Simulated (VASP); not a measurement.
# Ge (Imma) in VASP: single point with PBE

Aim: the single point of Ge with PBE.

All numbers are computed with VASP 6.6.1; they aren't measurements. Logs are shortened: lines on timing, memory, paths and dates and some standing lists are left out, and cuts for length are marked.

## (1) The cell of the first run

The structure is orthorhombic, space group Imma (No. 74). The conventional cell has a = 4.992 Å, b = 5.302 Å, c = 2.874 Å, α = 90.00°, β = 90.00°, γ = 90.00°. Within 3.5 Å of Ge (site symmetry mm2) lie 8 Ge at 2.68 to 3.08 Å.

## (2) Single point, PBE

Contents of INCAR:

```
  PREC = Accurate
  ENCUT = 500
  EDIFF = 1E-6
  ISMEAR = 0
  SIGMA = 0.02
  LREAL = False
  LASPH = True
  NELM = 120
  ALGO = Normal
  ISIF = 2
  LWAVE = False
  LCHARG = False
  GGA = PE
  NBANDS = 21
  GGA_COMPAT = False
```

Contents of KPOINTS:

```
regular mesh
0
Gamma
  11 11 11
```

Contents of POSCAR:

```
Ge
1.0
   -2.4958980000      2.6508630000      1.4369470000
    2.4958980000     -2.6508630000      1.4369470000
    2.4958980000      2.6508630000     -1.4369470000
Ge
2
Direct
    0.1859430000      0.9359430000      0.2500000000
    0.8140570000      0.0640570000      0.7500000000
```

Potentials or basis: VASP PAW PBE potentials, release 64 (Ge_d).

Command:

```console
$ cat potpaw_PBE.64/Ge_d/POTCAR > POTCAR
$ mpirun -np 1 vasp_std > vasp.out
```

OUTCAR:

```text
PREC = Accurate
   ENCUT = 500
   EDIFF = 1E-6
   ISMEAR = 0
   LREAL = False
   LASPH = True
   NELM = 120
   ISIF = 2
   GGA = PE

 ion  position               nearest neighbor table
   1  0.186  0.936  0.250-   2 2.68   2 2.68   2 2.72   2 2.72
   2  0.814  0.064  0.750-   1 2.68   1 2.68   1 2.72   1 2.72

  LATTYP: Found a body centered orthorhombic cell.
 ALAT       =     2.8738940000
 B/A-ratio  =     1.7369450648
 C/A-ratio  =     1.8447882907

  Lattice vectors:

 A1 = (   2.4958980000,  -2.6508630000,   1.4369470000)
 A2 = (  -2.4958980000,  -2.6508630000,  -1.4369470000)
 A3 = (   2.4958980000,   2.6508630000,  -1.4369470000)

Analysis of symmetry for initial positions (statically):
=====================================================================
 Subroutine PRICEL returns:
 Original cell was already a primitive cell.

 Routine SETGRP: Setting up the symmetry group for a
 body centered orthorhombic supercell.

 Subroutine GETGRP returns: Found  8 space group operations
 (whereof  4 operations were pure point group operations)
 out of a pool of  8 trial point group operations.

The static configuration has the point symmetry C_2h.
 The point group associated with its full space group is D_2h.

Analysis of symmetry for dynamics (positions and initial velocities):
=====================================================================
 Subroutine PRICEL returns:
 Original cell was already a primitive cell.

 Routine SETGRP: Setting up the symmetry group for a
 body centered orthorhombic supercell.

 Subroutine GETGRP returns: Found  8 space group operations
 (whereof  4 operations were pure point group operations)
 out of a pool of  8 trial point group operations.

The dynamic configuration has the point symmetry C_2h.
 The point group associated with its full space group is D_2h.

 Subroutine INISYM returns: Found  8 space group operations
 (whereof  4 operations are pure point group operations),
 and found     1 'primitive' translations

----------------------------------------------------------------------------------------

                                     Primitive cell

  volume of cell :      38.0290

  direct lattice vectors                    reciprocal lattice vectors
    -2.495898000  2.650863000  1.436947000     0.000000000  0.188617820  0.347959946
     2.495898000 -2.650863000  1.436947000     0.200328699  0.000000000  0.347959946
     2.495898000  2.650863000 -1.436947000     0.200328699  0.188617820  0.000000000

  length of vectors
     3.914255760  3.914255760  3.914255760     0.395793893  0.401506801  0.275151358

  position of ions in fractional coordinates (direct lattice)
     0.185943000  0.935943000  0.250000000
     0.814057000  0.064057000  0.750000000

  ion indices of the primitive-cell ions
   primitive index   ion index
                 1           1
                 2           2

----------------------------------------------------------------------------------------

 KPOINTS: regular mesh

Automatic generation of k-mesh.
 Grid dimensions read from file:
 generate k-points for:   11   11   11

 Generating k-lattice:

  Cartesian coordinates                     Fractional coordinates (reciprocal lattice)
     0.000000000  0.017147075  0.031632722     0.090909091 -0.000000000  0.000000000
     0.018211700  0.000000000  0.031632722    -0.000000000  0.090909091  0.000000000
     0.018211700  0.017147075  0.000000000     0.000000000  0.000000000  0.090909091

  Length of vectors
     0.035981263  0.036500618  0.025013760

  Shift w.r.t. Gamma in fractional coordinates (k-lattice)
     0.000000000  0.000000000  0.000000000

 Subroutine IBZKPT returns following result:
 ===========================================

 Found    216 irreducible k-points:

 Following reciprocal coordinates:
            Coordinates               Weight
  0.000000  0.000000  0.000000      1.000000
  0.090909  0.000000 -0.000000      4.000000
  0.181818  0.000000 -0.000000      4.000000
  0.272727  0.000000 -0.000000      4.000000
  0.363636  0.000000 -0.000000      4.000000
  0.454545  0.000000 -0.000000      4.000000
[... 16 lines left out ...]
  0.454545  0.181818 -0.000000      8.000000
 -0.454545  0.181818  0.000000      8.000000
 [... further k-points ...]
   k-points           NKPTS =    216   k-points in BZ     NKDIM =    216   number of bands    NBANDS=     21
   number of dos      NEDOS =    301   number of ions     NIONS =      2
   total plane-waves  NPLWV =  27000
   dimension x,y,z NGX =    30 NGY =   30 NGZ =   30
   dimension x,y,z NGXF=    60 NGYF=   60 NGZF=   60
   ions per type =               2
   NGX,Y,Z   is equivalent  to a cutoff of  12.74, 12.74, 12.74 a.u.
   NGXF,Y,Z  is equivalent  to a cutoff of  25.48, 25.48, 25.48 a.u.
 SYSTEM =  unknown system
   PREC   = accura    normal or accurate (medium, high low for compatibility)
   ISTART =      0    job   : 0-new  1-cont  2-samecut
   ICHARG =      2    charge: 1-file 2-atom 10-const
   ISPIN  =      1    spin polarized calculation?
   LNONCOLLINEAR =      F non collinear calculations
   LSORBIT =      F    spin-orbit coupling
   LASPH  =      T    aspherical Exc in radial PAW
   ENCUT  =  500.0 eV  36.75 Ry    6.06 a.u.   7.14  7.14  7.14*2*pi/ulx,y,z
   NELM   =    120;   NELMIN=  2; NELMDL= -5     # of ELM steps
   EDIFF  = 0.1E-05   stopping-criterion for ELM
   LREAL  =      F    real-space projection
   EDIFFG = 0.1E-04   stopping-criterion for IOM
   NSW    =      0    number of steps for IOM
   IBRION =     -1    ionic relax: 0-MD 1-quasi-New 2-CG
   NFREE  =      0    steps in history (QN), initial steepest desc. (CG)
   ISIF   =      2    stress and relaxation
   ISYM   =      2    0-nonsym 1-usesym 2-fastsym
   POTIM  = 0.5000    time-step for ionic-motion
   TEBEG  =    0.0;   TEEND  =   0.0 temperature during run
   PSTRESS=    0.0 pullay stress
   NELECT =      28.0000    total number of electrons
   NUPDOWN=      -1.0000    fix difference up-down
   EMIN   =  10.00;   EMAX   =-10.00  energy-range for DOS
   EFERMI =   0.00;   METHOD = LEGACY
   ISMEAR =     0;   SIGMA  =   0.02  broadening in eV -4-tet -1-fermi 0-gaus
   EFERMI_NEDOS =   21; number of points for ismear=-14 and -15
   IALGO  =     38    algorithm
   IMIX   =      4    mixing-type and parameters
     AMIX     =   0.40;   BMIX     =  1.00
     AMIX_MAG =   1.60;   BMIX_MAG =  1.00
  volume/ion in A,a.u.               =      19.01       128.32
  Fermi-wavevector in a.u.,A,eV,Ry     =   1.478277  2.793539 29.732860  2.185304
  Thomas-Fermi vector in A             =   2.592578
   LORBIT       =      0    0 simple, 1 ext, 2 COOP (PROOUT), +10 PAW based schemes
   GGA     = PE    functional components
   LHFCALC =     F    Hartree Fock is set to
   AEXX    =    0.0000 exact exchange contribution
   IVDW    =     0    specifies the selected vdW correction
   LEPSILON=     F    determine dielectric tensor
   LRPA    =     F    only Hartree local field effects (RPA)
 non-spin polarized calculation
 Gauss-broadening in eV      SIGMA  =   0.02
  energy-cutoff  :      500.00
  volume of cell :       38.03
 maximum number of plane-waves:       981
 NGX is ok and might be reduce to    30

 number of electron      28.0000014 magnetization

 Free energy of the ion-electron system (eV)
  ---------------------------------------------------
  ext. energy  EPLUGINS =         0.00000000
  ---------------------------------------------------
  free energy    TOTEN  =        -8.55750778 eV

  energy without entropy =       -8.55723140  energy(sigma->0) =       -8.55736959

 E-fermi :   6.5554     XC(G=0): -11.1900

 val. band max:        6.5550800076   @ k =   0.4545   0.1818  -0.0000
 cond. band min:       6.5573591727   @ k =   0.4545   0.4545  -0.0000
 fundamental gap:      0.0022791651
 Fermi energy:         6.5553857934

 k-point     1 :       0.0000    0.0000    0.0000
  band No.  band energies     occupation
      1     -18.2237      2.00000
      2     -18.1479      2.00000
      3     -18.1456      2.00000
      4     -18.1416      2.00000
      5     -18.1092      2.00000
      6     -18.0729      2.00000
[... 13 lines left out ...]
     20      17.2445      0.00000
     21      19.1765      0.00000

 k-point     2 :       0.0909    0.0000   -0.0000
  band No.  band energies     occupation
      1     -18.2175      2.00000
      2     -18.1415      2.00000
      3     -18.1375      2.00000
      4     -18.1339      2.00000
      5     -18.1109      2.00000
      6     -18.0755      2.00000
[... 13 lines left out ...]
     20      17.4963      0.00000
     21      18.4990      0.00000

 k-point     3 :       0.1818    0.0000   -0.0000
  band No.  band energies     occupation
      1     -18.2004      2.00000
      2     -18.1268      2.00000
      3     -18.1218      2.00000
      4     -18.1144      2.00000
      5     -18.1063      2.00000
      6     -18.0796      2.00000
[... 13 lines left out ...]
     20      15.7124      0.00000
     21      18.6431      0.00000

 k-point     4 :       0.2727    0.0000   -0.0000
  band No.  band energies     occupation
      1     -18.1768      2.00000
      2     -18.1214      2.00000
      3     -18.1074      2.00000
      4     -18.1036      2.00000
      5     -18.0744      2.00000
      6     -18.0718      2.00000
[... 13 lines left out ...]
     20      14.5364      0.00000
     21      19.2466      0.00000

 k-point     5 :       0.3636    0.0000   -0.0000
  band No.  band energies     occupation
      1     -18.1524      2.00000
      2     -18.1214      2.00000
      3     -18.0973      2.00000
      4     -18.0924      2.00000
      5     -18.0762      2.00000
      6     -18.0757      2.00000
[... 13 lines left out ...]
     20      15.0712      0.00000
     21      20.3873      0.00000
[... 382 lines left out ...]
     20      16.5908      0.00000
     21      18.5573      0.00000

 k-point    22 :       0.3636    0.1818   -0.0000
  band No.  band energies     occupation
      1     -18.1575      2.00000
      2     -18.1304      2.00000
      3     -18.1151      2.00000
      4     -18.0834      2.00000
      5     -18.0784      2.00000
      6     -18.0537      2.00000
[... 13 lines left out ...]
     20      17.5634      0.00000
     21      18.7899      0.00000

 k-point    23 :       0.4545    0.1818   -0.0000
  band No.  band energies     occupation
      1     -18.1501      2.00000
      2     -18.1229      2.00000
      3     -18.1036      2.00000
      4     -18.0961      2.00000
      5     -18.0731      2.00000
      6     -18.0487      2.00000
[... 13 lines left out ...]
     20      17.3569      0.00000
     21      18.4924      0.00000

 k-point    24 :      -0.4545    0.1818    0.0000
  band No.  band energies     occupation
      1     -18.1527      2.00000
      2     -18.1183      2.00000
      3     -18.1087      2.00000
      4     -18.0921      2.00000
      5     -18.0844      2.00000
      6     -18.0507      2.00000
[... 13 lines left out ...]
     20      17.3665      0.00000
     21      17.5509      0.00000

 [... further k-points ...]
[... 5 lines left out ...]
  --------------------------------------------------------------------------------------
  -------------------------------------------------------------------------------------
  Total        0.5468963     -0.1034154      0.1984810      0.0000000      0.0000000      0.0000000
  in kB       23.0409691     -4.3569355      8.3620872      0.0000000      0.0000000      0.0000000
  external PRESSURE =       9.0153736 kB  Pullay stress =       0.0000000 kB

 VOLUME and BASIS-vectors are now :
 -----------------------------------------------------------------------------
  energy-cutoff  :      500.00
  volume of cell :       38.03
      direct lattice vectors                 reciprocal lattice vectors
    -2.495898000  2.650863000  1.436947000     0.000000000  0.188617820  0.347959946
     2.495898000 -2.650863000  1.436947000     0.200328699  0.000000000  0.347959946
     2.495898000  2.650863000 -1.436947000     0.200328699  0.188617820  0.000000000

 POSITION                                       TOTAL-FORCE (eV/Angst)
 -----------------------------------------------------------------------------------
      2.49590     -1.32543      1.25285         0.000000      0.000000     -0.062257
      0.00000      3.97629      0.18409        -0.000000     -0.000000      0.062257
 -----------------------------------------------------------------------------------
    total drift:                                0.000000      0.000000     -0.000000

  FREE ENERGIE OF THE ION-ELECTRON SYSTEM (eV)
  ---------------------------------------------------
  free  energy   TOTEN  =        -8.5575077815 eV

  energy  without entropy=       -8.5572314006  energy(sigma->0) =       -8.55736959
```

Run time: 1.9 min. Hardware: 1 thread of AMD EPYC 7R43 (Zen 3), shared host; peak memory 0.22 GiB.

What came out:

```
Free energy            : -8.5575 eV
Pressure               : 0.9 GPa
Largest force          : 0.062 eV/Å
Band gap on the k mesh : zero (bands 14 and 15 overlap by 5.21 eV)
```

Forces in eV/Å, atoms in the order of the input:
```
Ge   0.000  0.000 -0.062
Ge   0.000  0.000  0.062
```

Stress tensor (GPa, compression positive):
```
 2.30  0.00  0.00
 0.00 -0.44  0.00
 0.00  0.00  0.84
```
